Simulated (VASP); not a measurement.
# TiO2 (1T sheet) in VASP: single point with PBE

Aim: the single point of TiO2 (1T sheet) with PBE.

All numbers are computed with VASP 6.6.1; they aren't measurements. Logs are shortened: lines on timing, memory, paths and dates and some standing lists are left out, and cuts for length are marked.

### Step 1. The cell of the first run

The cell holds a slab with vacuum, 3 atoms: a = 2.989 Å, b = 2.989 Å, c = 28.683 Å, α = 90.00°, β = 90.00°, γ = 120.00°.

### Step 2. Single point, PBE

INCAR reads:

```
ALGO = Normal ; DIPOL = 0.5 0.5 0.314
EDIFF = 1E-7 ; ENCUT = 520
GGA = PE ; IDIPOL = 3
ISIF = 2 ; ISMEAR = 0
LASPH = T ; LCHARG = T
LDIPOL = T ; LELF = T
LREAL = F ; LVACPOTAV = T
LVHAR = T ; LWAVE = F
NBANDS = 19 ; NELM = 100
PREC = Accurate ; SIGMA = 0.02
```

KPOINTS reads:

```
k-points
0
Gamma
  12 12 1
```

POSCAR reads:

```
TiO2
1.0
    2.9894972421      0.0000000000      0.0000000000
   -1.4947486211      2.5889805562      0.0000000000
    0.0000000000      0.0000000000     28.6826944000
Ti O
1 2
Direct
    0.3333333333      0.6666666667      0.3137780529
    0.6666666667      0.3333333333      0.3474121580
    0.0000000000      0.0000000000      0.2801439478
```

Potentials or basis: VASP PAW PBE potentials, release 64 (Ti_sv, O).

Started as:

```bash
> cat potpaw_PBE.64/Ti_sv/POTCAR potpaw_PBE.64/O/POTCAR > POTCAR
> mpirun -np 1 vasp_std > vasp.out
```

OUTCAR:

```text
EDIFF = 1E-7
   ENCUT = 520
   GGA = PE
   ISIF = 2
   ISMEAR = 0
   LASPH = T
   LREAL = F
   NELM = 100
   PREC = Accurate

 ion  position               nearest neighbor table
   1  0.333  0.667  0.314-   2 1.98   2 1.98   3 1.98   3 1.98   3 1.98   2 1.98
   2  0.667  0.333  0.347-   1 1.98   1 1.98   1 1.98
   3  0.000  0.000  0.280-   1 1.98   1 1.98   1 1.98

  LATTYP: Found a hexagonal cell.
 ALAT       =     2.9894972421
 C/A-ratio  =     9.5944876604

  Lattice vectors:

 A1 = (   2.9894972421,   0.0000000000,   0.0000000000)
 A2 = (  -1.4947486211,   2.5889805562,   0.0000000000)
 A3 = (   0.0000000000,   0.0000000000,  28.6826944000)

Analysis of symmetry for initial positions (statically):
=====================================================================
 Subroutine PRICEL returns:
 Original cell was already a primitive cell.

 Routine SETGRP: Setting up the symmetry group for a
 hexagonal supercell.

 Subroutine GETGRP returns: Found 12 space group operations
 (whereof  6 operations were pure point group operations)
 out of a pool of 24 trial point group operations.

The static configuration has the point symmetry C_3v.
 The point group associated with its full space group is D_3d.

Analysis of symmetry for dynamics (positions and initial velocities):
=====================================================================
 Subroutine PRICEL returns:
 Original cell was already a primitive cell.

 Routine SETGRP: Setting up the symmetry group for a
 hexagonal supercell.

 Subroutine GETGRP returns: Found 12 space group operations
 (whereof  6 operations were pure point group operations)
 out of a pool of 24 trial point group operations.

The dynamic configuration has the point symmetry C_3v.
 The point group associated with its full space group is D_3d.

 Subroutine INISYM returns: Found 12 space group operations
 (whereof  6 operations are pure point group operations),
 and found     1 'primitive' translations

----------------------------------------------------------------------------------------

                                     Primitive cell

  volume of cell :     221.9969

  direct lattice vectors                    reciprocal lattice vectors
     2.989497242  0.000000000  0.000000000     0.334504406  0.193126209  0.000000000
    -1.494748621  2.588980556  0.000000000     0.000000000  0.386252418  0.000000000
     0.000000000  0.000000000 28.682694400     0.000000000  0.000000000  0.034864228

  length of vectors
     2.989497242  2.989497242 28.682694400     0.386252418  0.386252418  0.034864228

  position of ions in fractional coordinates (direct lattice)
     0.333333333  0.666666667  0.313778053
     0.666666667  0.333333333  0.347412158
     0.000000000  0.000000000  0.280143948

  ion indices of the primitive-cell ions
   primitive index   ion index
                 1           1
                 2           2
                 3           3

----------------------------------------------------------------------------------------

 KPOINTS: k-points

Automatic generation of k-mesh.
 Grid dimensions read from file:
 generate k-points for:   12   12    1

 Generating k-lattice:

  Cartesian coordinates                     Fractional coordinates (reciprocal lattice)
     0.027875367  0.016093851  0.000000000     0.083333333  0.000000000  0.000000000
     0.000000000  0.032187702  0.000000000     0.000000000  0.083333333  0.000000000
     0.000000000  0.000000000  0.034864228     0.000000000  0.000000000  1.000000000

  Length of vectors
     0.032187702  0.032187702  0.034864228

  Shift w.r.t. Gamma in fractional coordinates (k-lattice)
     0.000000000  0.000000000  0.000000000

 Subroutine IBZKPT returns following result:
 ===========================================

 Found     19 irreducible k-points:

 Following reciprocal coordinates:
            Coordinates               Weight
  0.000000  0.000000  0.000000      1.000000
  0.083333  0.000000  0.000000      6.000000
  0.166667  0.000000  0.000000      6.000000
  0.250000  0.000000  0.000000      6.000000
  0.333333  0.000000  0.000000      6.000000
  0.416667  0.000000  0.000000      6.000000
[... 11 lines left out ...]
  0.333333  0.250000  0.000000     12.000000
  0.333333  0.333333  0.000000      2.000000
   k-points           NKPTS =     19   k-points in BZ     NKDIM =     19   number of bands    NBANDS=     19
   number of dos      NEDOS =    301   number of ions     NIONS =      3
   total plane-waves  NPLWV = 124416
   dimension x,y,z NGX =    24 NGY =   24 NGZ =  216
   dimension x,y,z NGXF=    48 NGYF=   48 NGZF=  432
   ions per type =               1   2
   NGX,Y,Z   is equivalent  to a cutoff of  13.35, 13.35, 12.52 a.u.
   NGXF,Y,Z  is equivalent  to a cutoff of  26.69, 26.69, 25.04 a.u.
 SYSTEM =  unknown system
   PREC   = accura    normal or accurate (medium, high low for compatibility)
   ISTART =      0    job   : 0-new  1-cont  2-samecut
   ICHARG =      2    charge: 1-file 2-atom 10-const
   ISPIN  =      1    spin polarized calculation?
   LNONCOLLINEAR =      F non collinear calculations
   LSORBIT =      F    spin-orbit coupling
   LASPH  =      T    aspherical Exc in radial PAW
   ENCUT  =  520.0 eV  38.22 Ry    6.18 a.u.   5.56  5.56 53.33*2*pi/ulx,y,z
   NELM   =    100;   NELMIN=  2; NELMDL= -5     # of ELM steps
   EDIFF  = 0.1E-06   stopping-criterion for ELM
   LREAL  =      F    real-space projection
   EDIFFG = 0.1E-05   stopping-criterion for IOM
   NSW    =      0    number of steps for IOM
   IBRION =     -1    ionic relax: 0-MD 1-quasi-New 2-CG
   NFREE  =      0    steps in history (QN), initial steepest desc. (CG)
   ISIF   =      2    stress and relaxation
   ISYM   =      2    0-nonsym 1-usesym 2-fastsym
   POTIM  = 0.5000    time-step for ionic-motion
   TEBEG  =    0.0;   TEEND  =   0.0 temperature during run
   PSTRESS=    0.0 pullay stress
   NELECT =      24.0000    total number of electrons
   NUPDOWN=      -1.0000    fix difference up-down
   EMIN   =  10.00;   EMAX   =-10.00  energy-range for DOS
   EFERMI =   0.00;   METHOD = LEGACY
   ISMEAR =     0;   SIGMA  =   0.02  broadening in eV -4-tet -1-fermi 0-gaus
   EFERMI_NEDOS =   21; number of points for ismear=-14 and -15
   IALGO  =     38    algorithm
   IMIX   =      4    mixing-type and parameters
     AMIX     =   0.40;   BMIX     =  1.00
     AMIX_MAG =   1.60;   BMIX_MAG =  1.00
  volume/ion in A,a.u.               =      74.00       499.37
  Fermi-wavevector in a.u.,A,eV,Ry     =   0.779883  1.473766  8.275308  0.608218
  Thomas-Fermi vector in A             =   1.883080
   LORBIT       =      0    0 simple, 1 ext, 2 COOP (PROOUT), +10 PAW based schemes
   GGA     = PE    functional components
   LHFCALC =     F    Hartree Fock is set to
   AEXX    =    0.0000 exact exchange contribution
   IVDW    =     0    specifies the selected vdW correction
   LEPSILON=     F    determine dielectric tensor
   LRPA    =     F    only Hartree local field effects (RPA)
 non-spin polarized calculation
 Gauss-broadening in eV      SIGMA  =   0.02
  energy-cutoff  :      520.00
  volume of cell :      222.00
 maximum number of plane-waves:      6075
 NGX is ok and might be reduce to    24
   NGX = 11   NGY = 11   NGZ =107

 dipolmoment           0.000000      0.000000     -0.000006 electrons x Angstroem

 number of electron      24.0000010 magnetization

 dipolmoment           0.000000      0.000000      0.000001 electrons x Angstroem

 Free energy of the ion-electron system (eV)
  ---------------------------------------------------
  ext. energy  EPLUGINS =         0.00000000
  ---------------------------------------------------
  free energy    TOTEN  =       -26.49725846 eV

  energy without entropy =      -26.49725846  energy(sigma->0) =      -26.49725846

 E-fermi :  -6.4384     XC(G=0):  -1.9854

 val. band max:       -6.5600193813   @ k =   0.1667   0.1667   0.0000
 cond. band min:      -3.8590390538   @ k =   0.0000   0.0000   0.0000
 fundamental gap:      2.7009803275
 Fermi energy:        -6.4383961798

 k-point     1 :       0.0000    0.0000    0.0000
  band No.  band energies     occupation
      1     -62.9093      2.00000
      2     -39.1728      2.00000
      3     -38.8911      2.00000
      4     -38.8911      2.00000
      5     -23.9635      2.00000
      6     -22.1948      2.00000
[... 11 lines left out ...]
     18       0.8803      0.00000
     19       1.3654      0.00000

 k-point     2 :       0.0833    0.0000    0.0000
  band No.  band energies     occupation
      1     -62.9046      2.00000
      2     -39.1643      2.00000
      3     -38.9314      2.00000
      4     -38.8986      2.00000
      5     -23.8733      2.00000
      6     -22.2416      2.00000
[... 11 lines left out ...]
     18       1.0820      0.00000
     19       1.5539      0.00000

 k-point     3 :       0.1667    0.0000    0.0000
  band No.  band energies     occupation
      1     -62.8918      2.00000
      2     -39.1418      2.00000
      3     -39.0396      2.00000
      4     -38.9191      2.00000
      5     -23.6280      2.00000
      6     -22.3639      2.00000
[... 11 lines left out ...]
     18       1.6369      0.00000
     19       2.0262      0.00000

 k-point     4 :       0.2500    0.0000    0.0000
  band No.  band energies     occupation
      1     -62.8742      2.00000
      2     -39.1888      2.00000
      3     -39.1060      2.00000
      4     -38.9470      2.00000
      5     -23.3074      2.00000
      6     -22.5063      2.00000
[... 297 lines left out ...]
     18       5.0841      0.00000
     19       5.1705      0.00000

 k-point    18 :       0.3333    0.2500    0.0000
  band No.  band energies     occupation
      1     -62.8322      2.00000
      2     -39.3556      2.00000
      3     -39.1823      2.00000
      4     -39.0324      2.00000
      5     -22.7712      2.00000
      6     -22.5662      2.00000
[... 11 lines left out ...]
     18       6.2931      0.00000
     19       6.4846      0.00000

 k-point    19 :       0.3333    0.3333    0.0000
  band No.  band energies     occupation
      1     -62.8299      2.00000
      2     -39.2805      2.00000
      3     -39.2805      2.00000
      4     -39.0287      2.00000
      5     -22.6546      2.00000
      6     -22.6545      2.00000
[... 11 lines left out ...]
     18       7.1440      0.00000
     19       7.5399      0.00000

------------------------ aborting loop because EDIFF is reached ----------------------------------------

 vacuum level on the upper side and lower side of the slab       (xc-potential included)        -0.112        -0.111

  FORCE on cell =-STRESS in cart. coord.  units (eV):
  Direction    XX          YY          ZZ          XY          YZ          ZX
  --------------------------------------------------------------------------------------
  -------------------------------------------------------------------------------------
  Total        0.1892368      0.1892368      0.0674828     -0.0000000      0.0000000      0.0000000
  in kB        1.3657441      1.3657441      0.4870311     -0.0000000      0.0000000      0.0000000
  external PRESSURE =       1.0728397 kB  Pullay stress =       0.0000000 kB

 VOLUME and BASIS-vectors are now :
 -----------------------------------------------------------------------------
  energy-cutoff  :      520.00
  volume of cell :      222.00
      direct lattice vectors                 reciprocal lattice vectors
     2.989497242  0.000000000  0.000000000     0.334504406  0.193126209  0.000000000
    -1.494748621  2.588980556  0.000000000     0.000000000  0.386252418  0.000000000
     0.000000000  0.000000000 28.682694400     0.000000000  0.000000000  0.034864228

 POSITION                                       TOTAL-FORCE (eV/Angst)
 -----------------------------------------------------------------------------------
     -0.00000      1.72599      9.00000        -0.000000      0.000000      0.000000
      1.49475      0.86299      9.96472        -0.000000      0.000000      0.061161
      0.00000      0.00000      8.03528         0.000000      0.000000     -0.061161
 -----------------------------------------------------------------------------------
    total drift:                                0.000000     -0.000000      0.000047

  FREE ENERGIE OF THE ION-ELECTRON SYSTEM (eV)
  ---------------------------------------------------
  free  energy   TOTEN  =       -26.4972584641 eV

  energy  without entropy=      -26.4972584641  energy(sigma->0) =      -26.49725846

 vacuum level on the upper side and lower side of the slab         1.755         1.755
```

It took 2.3 min on 1 thread of Intel Xeon Platinum 8375C at 2.90GHz (Ice Lake), shared host; peak memory 0.37 GiB.

Results:

```yaml
Free_energy: -26.4973 eV
Largest_force: 0.061 eV/Å
Band_gap_on_the_k_mesh: 2.70 eV, indirect (least direct gap 2.87 eV)
Ionisation_potential_of_the_upper_face: 8.32 eV
```

Forces in eV/Å, atoms in the order of the input:
```
Ti   0.000  0.000  0.000
O    0.000  0.000  0.061
O    0.000  0.000 -0.061
```
